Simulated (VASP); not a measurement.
# O (Fm-3m) in VASP: single point with LDA

Aim: the single point of O with LDA.

All numbers are computed with VASP 6.6.1; they aren't measurements. Logs are shortened: lines on timing, memory, paths and dates and some standing lists are left out, and cuts for length are marked.

## (1) The cell of the first run

It takes space group Fm-3m (No. 225, cubic). Conventional cell: a = 2.846 Å, b = 2.846 Å, c = 2.846 Å, α = 90.00°, β = 90.00°, γ = 90.00°. Within 2.7 Å of O (site symmetry m-3m) lie 12 O at 2.01 Å.

## (2) Single point, LDA, collinear spin, ferromagnetic start

The input, INCAR:

```
  PREC = Accurate
  ENCUT = 600
  EDIFF = 1E-6
  ISMEAR = -1
  SIGMA = 0.08
  LREAL = F
  LASPH = T
  NELM = 200
  ALGO = Normal
  ISIF = 2
  LWAVE = F
  LCHARG = F
  ISPIN = 2
  MAGMOM = 0.2
  LORBIT = 11
  NBANDS = 13
  GGA_COMPAT = F
```

The input, KPOINTS:

```
Automatic mesh
0
Gamma
  18 18 18
```

The input, POSCAR:

```
O
1.0
    0.0000000000      1.4232317644      1.4232317644
    1.4232317644      0.0000000000      1.4232317644
    1.4232317644      1.4232317644      0.0000000000
O
1
Direct
    0.0000000000      0.0000000000      0.0000000000
```

Potentials or basis: VASP PAW LDA potentials, release 64 (O).

Launch:

```bash
$ cat potpaw_LDA.64/O/POTCAR > POTCAR
$ mpirun -np 1 vasp_std > vasp.out
```

OUTCAR:

```text
PREC = Accurate
   ENCUT = 600
   EDIFF = 1E-6
   ISMEAR = -1
   LREAL = F
   LASPH = T
   NELM = 200
   ISIF = 2
   ISPIN = 2
   LORBIT = 11

 ion  position               nearest neighbor table
   1  0.000  0.000  0.000-

  LATTYP: Found a face centered cubic cell.
 ALAT       =     2.8464635288

  Lattice vectors:

 A1 = (   0.0000000000,   1.4232317644,   1.4232317644)
 A2 = (   1.4232317644,   0.0000000000,   1.4232317644)
 A3 = (   1.4232317644,   1.4232317644,   0.0000000000)

Analysis of symmetry for initial positions (statically):
=====================================================================
 Subroutine PRICEL returns:
 Original cell was already a primitive cell.

 Routine SETGRP: Setting up the symmetry group for a
 face centered cubic supercell.

 Subroutine GETGRP returns: Found 48 space group operations
 (whereof 48 operations were pure point group operations)
 out of a pool of 48 trial point group operations.

The static configuration has the point symmetry O_h .

Analysis of symmetry for dynamics (positions and initial velocities):
=====================================================================
 Subroutine PRICEL returns:
 Original cell was already a primitive cell.

 Routine SETGRP: Setting up the symmetry group for a
 face centered cubic supercell.

 Subroutine GETGRP returns: Found 48 space group operations
 (whereof 48 operations were pure point group operations)
 out of a pool of 48 trial point group operations.

The dynamic configuration has the point symmetry O_h .

Analysis of structural, dynamic, and magnetic symmetry:
=====================================================================
 Subroutine PRICEL returns:
 Original cell was already a primitive cell.

 Routine SETGRP: Setting up the symmetry group for a
 face centered cubic supercell.

 Subroutine GETGRP returns: Found 48 space group operations
 (whereof 48 operations were pure point group operations)
 out of a pool of 48 trial point group operations.

The overall configuration has the point symmetry O_h .

 Subroutine INISYM returns: Found 48 space group operations
 (whereof 48 operations are pure point group operations),
 and found     1 'primitive' translations

----------------------------------------------------------------------------------------

                                     Primitive cell

  volume of cell :       5.7658

  direct lattice vectors                    reciprocal lattice vectors
     0.000000000  1.423231764  1.423231764    -0.351313126  0.351313126  0.351313126
     1.423231764  0.000000000  1.423231764     0.351313126 -0.351313126  0.351313126
     1.423231764  1.423231764  0.000000000     0.351313126  0.351313126 -0.351313126

  length of vectors
     2.012753664  2.012753664  2.012753664     0.608492183  0.608492183  0.608492183

  position of ions in fractional coordinates (direct lattice)
     0.000000000  0.000000000  0.000000000

  ion indices of the primitive-cell ions
   primitive index   ion index
                 1           1

----------------------------------------------------------------------------------------

 KPOINTS: Automatic mesh

Automatic generation of k-mesh.
 Grid dimensions read from file:
 generate k-points for:   18   18   18

 Generating k-lattice:

  Cartesian coordinates                     Fractional coordinates (reciprocal lattice)
    -0.019517396  0.019517396  0.019517396     0.055555556  0.000000000  0.000000000
     0.019517396 -0.019517396  0.019517396     0.000000000  0.055555556  0.000000000
     0.019517396  0.019517396 -0.019517396     0.000000000  0.000000000  0.055555556

  Length of vectors
     0.033805121  0.033805121  0.033805121

  Shift w.r.t. Gamma in fractional coordinates (k-lattice)
     0.000000000  0.000000000  0.000000000

 Subroutine IBZKPT returns following result:
 ===========================================

 Found    195 irreducible k-points:

 Following reciprocal coordinates:
            Coordinates               Weight
  0.000000  0.000000  0.000000      1.000000
  0.055556  0.000000  0.000000      8.000000
  0.111111  0.000000  0.000000      8.000000
  0.166667  0.000000  0.000000      8.000000
  0.222222  0.000000  0.000000      8.000000
  0.277778  0.000000  0.000000      8.000000
[... 16 lines left out ...]
 -0.277778  0.055556  0.000000     24.000000
 -0.222222  0.055556  0.000000     24.000000
 [... further k-points ...]
   k-points           NKPTS =    195   k-points in BZ     NKDIM =    195   number of bands    NBANDS=     13
   number of dos      NEDOS =    301   number of ions     NIONS =      1
   total plane-waves  NPLWV =   4096
   dimension x,y,z NGX =    16 NGY =   16 NGZ =   16
   dimension x,y,z NGXF=    32 NGYF=   32 NGZF=   32
   ions per type =               1
   NGX,Y,Z   is equivalent  to a cutoff of  13.22, 13.22, 13.22 a.u.
   NGXF,Y,Z  is equivalent  to a cutoff of  26.43, 26.43, 26.43 a.u.
 SYSTEM =  unknown system
   PREC   = accura    normal or accurate (medium, high low for compatibility)
   ISTART =      0    job   : 0-new  1-cont  2-samecut
   ICHARG =      2    charge: 1-file 2-atom 10-const
   ISPIN  =      2    spin polarized calculation?
   LNONCOLLINEAR =      F non collinear calculations
   LSORBIT =      F    spin-orbit coupling
   LASPH  =      T    aspherical Exc in radial PAW
   ENCUT  =  600.0 eV  44.10 Ry    6.64 a.u.   4.02  4.02  4.02*2*pi/ulx,y,z
   NELM   =    200;   NELMIN=  2; NELMDL= -5     # of ELM steps
   EDIFF  = 0.1E-05   stopping-criterion for ELM
   LREAL  =      F    real-space projection
   EDIFFG = 0.1E-04   stopping-criterion for IOM
   NSW    =      0    number of steps for IOM
   IBRION =     -1    ionic relax: 0-MD 1-quasi-New 2-CG
   NFREE  =      0    steps in history (QN), initial steepest desc. (CG)
   ISIF   =      2    stress and relaxation
   ISYM   =      2    0-nonsym 1-usesym 2-fastsym
   POTIM  = 0.5000    time-step for ionic-motion
   TEBEG  =    0.0;   TEEND  =   0.0 temperature during run
   PSTRESS=    0.0 pullay stress
   NELECT =       6.0000    total number of electrons
   NUPDOWN=      -1.0000    fix difference up-down
   EMIN   =  10.00;   EMAX   =-10.00  energy-range for DOS
   EFERMI =   0.00;   METHOD = LEGACY
   ISMEAR =    -1;   SIGMA  =   0.08  broadening in eV -4-tet -1-fermi 0-gaus
   EFERMI_NEDOS =   21; number of points for ismear=-14 and -15
   IALGO  =     38    algorithm
   IMIX   =      4    mixing-type and parameters
     AMIX     =   0.40;   BMIX     =  1.00
     AMIX_MAG =   1.60;   BMIX_MAG =  1.00
  volume/ion in A,a.u.               =       5.77        38.91
  Fermi-wavevector in a.u.,A,eV,Ry     =   1.658974  3.135007 37.445890  2.752195
  Thomas-Fermi vector in A             =   2.746463
   LORBIT       =     11    0 simple, 1 ext, 2 COOP (PROOUT), +10 PAW based schemes
   GGA     = CA    functional components
   LHFCALC =     F    Hartree Fock is set to
   AEXX    =    0.0000 exact exchange contribution
   IVDW    =     0    specifies the selected vdW correction
   LEPSILON=     F    determine dielectric tensor
   LRPA    =     F    only Hartree local field effects (RPA)
 spin polarized calculation
  energy-cutoff  :      600.00
  volume of cell :        5.77
 maximum number of plane-waves:       202
   NGX =  9   NGY =  9   NGZ =  9

 number of electron       6.0000002 magnetization       0.0002476

 Free energy of the ion-electron system (eV)
  ---------------------------------------------------
  ext. energy  EPLUGINS =         0.00000000
  ---------------------------------------------------
  free energy    TOTEN  =        -2.84197122 eV

  energy without entropy =       -2.82438284  energy(sigma->0) =       -2.83317703

 E-fermi :   6.4330     XC(G=0): -14.5218

 val. band max:        6.4124108984   @ k =   0.5000   0.1667   0.0556
 cond. band min:       6.4490504424   @ k =   0.2222   0.1111   0.0556
 fundamental gap:      0.0366395440
 Fermi energy:         6.4330460279

 spin component 1

 k-point     1 :       0.0000    0.0000    0.0000
  band No.  band energies     occupation
      1     -18.7243      1.00000
      2       9.3667      0.00000
      3       9.3667      0.00000
      4       9.3667      0.00000
      5      31.5905      0.00000
      6      45.0484      0.00000
      7      45.0484      0.00000
      8      45.0484      0.00000
      9      50.5210      0.00000
     10      60.1574      0.00000
     11      60.1574      0.00000
     12      61.3660      0.00000
     13      61.3660      0.00000
[... 353 lines left out ...]
 k-point    24 :      -0.2222    0.0556    0.0000
  band No.  band energies     occupation
      1     -16.2474      1.00000
      2       4.0595      1.00000
      3       8.2443      0.00000
      4       8.9246      0.00000
      5      33.1183      0.00000
      6      36.8283      0.00000
      7      43.8951      0.00000
      8      45.4542      0.00000
      9      52.3356      0.00000
     10      53.5916      0.00000
     11      57.1591      0.00000
     12      68.4871      0.00000
     13      76.1165      0.00000

 [... further k-points ...]

 spin component 2

 k-point     1 :       0.0000    0.0000    0.0000
  band No.  band energies     occupation
      1     -18.7239      1.00000
      2       9.3673      0.00000
      3       9.3673      0.00000
      4       9.3673      0.00000
      5      31.5908      0.00000
      6      45.0486      0.00000
      7      45.0486      0.00000
      8      45.0486      0.00000
      9      50.5211      0.00000
     10      60.1576      0.00000
     11      60.1576      0.00000
     12      61.3660      0.00000
     13      61.3660      0.00000
[... 353 lines left out ...]
 k-point    24 :      -0.2222    0.0556    0.0000
  band No.  band energies     occupation
      1     -16.2470      1.00000
      2       4.0600      1.00000
      3       8.2448      0.00000
      4       8.9251      0.00000
      5      33.1185      0.00000
      6      36.8285      0.00000
      7      43.8953      0.00000
      8      45.4543      0.00000
      9      52.3358      0.00000
     10      53.5917      0.00000
     11      57.1592      0.00000
     12      68.4872      0.00000
     13      76.1166      0.00000

 [... further k-points ...]

------------------------ aborting loop because EDIFF is reached ----------------------------------------

  FORCE on cell =-STRESS in cart. coord.  units (eV):
  Direction    XX          YY          ZZ          XY          YZ          ZX
  --------------------------------------------------------------------------------------
  -------------------------------------------------------------------------------------
  Total        2.6152293      2.6152293      2.6152293     -0.0000000      0.0000000      0.0000000
  in kB      726.7139014    726.7139014    726.7139014     -0.0000000      0.0000000      0.0000000
  external PRESSURE =     726.7139014 kB  Pullay stress =       0.0000000 kB

 VOLUME and BASIS-vectors are now :
 -----------------------------------------------------------------------------
  energy-cutoff  :      600.00
  volume of cell :        5.77
      direct lattice vectors                 reciprocal lattice vectors
     0.000000000  1.423231764  1.423231764    -0.351313126  0.351313126  0.351313126
     1.423231764  0.000000000  1.423231764     0.351313126 -0.351313126  0.351313126
     1.423231764  1.423231764  0.000000000     0.351313126  0.351313126 -0.351313126

 POSITION                                       TOTAL-FORCE (eV/Angst)
 -----------------------------------------------------------------------------------
      0.00000      0.00000      0.00000         0.000000      0.000000      0.000000
 -----------------------------------------------------------------------------------
    total drift:                                0.000000      0.000000      0.000000

  FREE ENERGIE OF THE ION-ELECTRON SYSTEM (eV)
  ---------------------------------------------------
  free  energy   TOTEN  =        -2.8419712179 eV

  energy  without entropy=       -2.8243828444  energy(sigma->0) =       -2.83317703

 total charge

# of ion       s       p       d       tot
------------------------------------------
    1        1.676   2.980   0.000   4.656

 magnetization (x)

# of ion       s       p       d       tot
------------------------------------------
    1        0.000   0.000   0.000   0.000
```

Run time: 11 s. Hardware: 1 thread of Intel Xeon 8481C, shared host; peak memory 0.13 GiB.

Results:

```
Free energy                                           : -2.8420 eV
Pressure                                              : 72.7 GPa
Band gap on the k mesh                                : zero (filled and empty bands overlap)
Net moment                                            : 0.00 μB per cell
Valence electrons inside the program's atomic spheres : O 4.66
```

Caveat: the cell stands under pressure.

The gap in the log of VASP goes by the Fermi energy; the results here count the filled bands.